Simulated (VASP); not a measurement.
Crystal: HgTe.

```xyz
6
Lattice="4.6629 0.0000 0.0000 -2.3315 4.0382 0.0000 0.0000 0.0000 10.4080" Properties=species:S:1:pos:R:3 pbc="T T T"
Hg    1.6048    2.7796    0.0000
Hg    1.4533    0.0000    6.9387
Hg   -0.7267    1.2586    3.4693
Te    1.1977    2.0745    5.2040
Te    2.2675    0.0000    1.7347
Te   -1.1338    1.9637    8.6733
```

Base run:

```yaml
Program: VASP 6.6.1
Functional: LDA
Potentials_or_basis: VASP PAW LDA potentials, release 64 (Hg, Te)
Cutoff: 500 eV
k_mesh: 4 × 4 × 2
Occupations: gaussian, width 0.01 eV
Spin: no spin polarisation
```

Its results: band gap on the k mesh 0.60 eV (least direct gap 0.77 eV); pressure -2.8 GPa; largest force 0.076 eV/Å.

Question: The run is repeated on the same cell with these changes: k mesh from 4 × 4 × 2 to 2 × 2 × 1. What comes out?

Answer: Band gap on the k mesh 0.72 eV; pressure -0.5 GPa; largest force 0.129 eV/Å.

Caveats: some runs use coarse meshes; spin-orbit coupling is left out, which moves the levels of the heavy elements.

A k mesh can miss the band edges.

Cost: of two timed runs behind this (LDA single point; inputs of 6 atoms), the shorter took 13 s of wall time and the longer 60 s, on one MPI rank of AMD EPYC (Zen 3) or Intel Xeon 8481C. Launch command: `mpirun -np 1 vasp_std > vasp.out`. The hosts were shared with other jobs.
